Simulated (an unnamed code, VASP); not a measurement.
**Two plane-wave programs on MnO2**

```
Mn O
1.0
     4.49009    0.00000    0.00000
     0.00000    4.49009    0.00000
     0.00000    0.00000    2.95157
Mn O
2 4
Direct
  0.00000 0.00000 0.00000
  0.50000 0.50000 0.50000
  0.30400 0.30400 0.00000
  0.69600 0.69600 0.00000
  0.80400 0.19600 0.50000
  0.19600 0.80400 0.50000
```

Alike in both runs: task single point; functional r2SCAN; k mesh 5 × 5 × 8; collinear spin.

|  | VASP | unnamed code |
| --- | --- | --- |
| version | VASP 6.6.1 | unnamed code |
| potentials or method | VASP PAW PBE potentials, release 64 (Mn_pv, O), cutoff 660 eV | PAW plane waves |
| occupations | fermi-dirac, width 0.1 eV | fermi-dirac |
| valence electrons in the cell | 50 | 54 |

VASP gave:

- pressure (GPa): -16.0
- traceless stress, the component that is largest in VASP (GPa): -3.56
- rms of the force components (eV/Å): 0.206
- net moment per atom (μB): 1.00
- size of the moment on the site where the two differ most (μB): 2.90

Question: Which values does the unnamed code return?

Answer: Pressure (GPa): -16.5; traceless stress, the component that is largest in VASP (GPa): -3.97; rms of the force components (eV/Å): 0.216; net moment per atom (μB): 1.00; size of the moment on the site where the two differ most (μB): 2.59.

VASP's potentials were made for PBE, not for r2SCAN. Site moments also hang on the region over which each program counts them. Atom by atom the forces differ by 0.010 eV/Å (rms over components). VASP's potentials hold 50 valence electrons a cell and the unnamed code's 54, so a difference there can come from the potentials and not from the codes. The unnamed code's warnings: stability check not made.
